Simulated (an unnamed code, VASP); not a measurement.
# Two plane-wave programs on Si

```xyz
4
Lattice="3.8017 -0.0508 0.0000 -1.9448 3.3177 0.0000 0.0000 0.0000 6.2887" Properties=species:S:1:pos:R:3 pbc="T T T"
Si   -0.0293    2.1949    0.3964
Si    1.8862    1.0721    3.5408
Si   -0.0293    2.1949    2.7479
Si    1.8862    1.0721    5.8923
```

Change from the starting cell: engineering shear strain xy -0.0267, strain +e along x and -e along y +0.0000.

Alike in both runs: task single point; functional LDA; k mesh 12 × 12 × 6; occupations gaussian, width 0.03 eV; no spin polarisation.

|  | VASP | unnamed code |
| --- | --- | --- |
| version | VASP 6.6.1 | unnamed code |
| potentials or method | VASP PAW LDA potentials, release 64 (Si), cutoff 520 eV | scalar-relativistic, plane waves, PAW |
| valence electrons in the cell | 16 | 16 |

```tsv
	VASP	unnamed code	unnamed code less VASP
gap on the k mesh at the Fermi level (eV)	0.06	0.07	+0.005
least direct gap on the mesh (eV)	0.90	0.89	-0.005
pressure (GPa)	0.1	0.1	-0.06
traceless stress, the component that is largest in VASP (GPa)	2.41	2.40	-0.012
rms of the force components (eV/Å)	0.129	0.128	-0.0004
```

LDA's correlation is that of Perdew and Zunger in VASP and of Perdew and Wang (1992) in the unnamed code. Atom by atom the forces differ by 0.000 eV/Å (rms over components).

How long it took:

- unnamed code: 19 s of wall time on 2 threads of an Arm Neoverse N1, started by `dft run input.yaml --threads 2 --pin off --max-ram 4096MiB --backend cpu --events-out ev --progress --plain --runs-dir out`.

Each run was timed once on a host shared with other jobs, which can slow it. A run may also have computed things that aren't shown. The unnamed code was a development build.
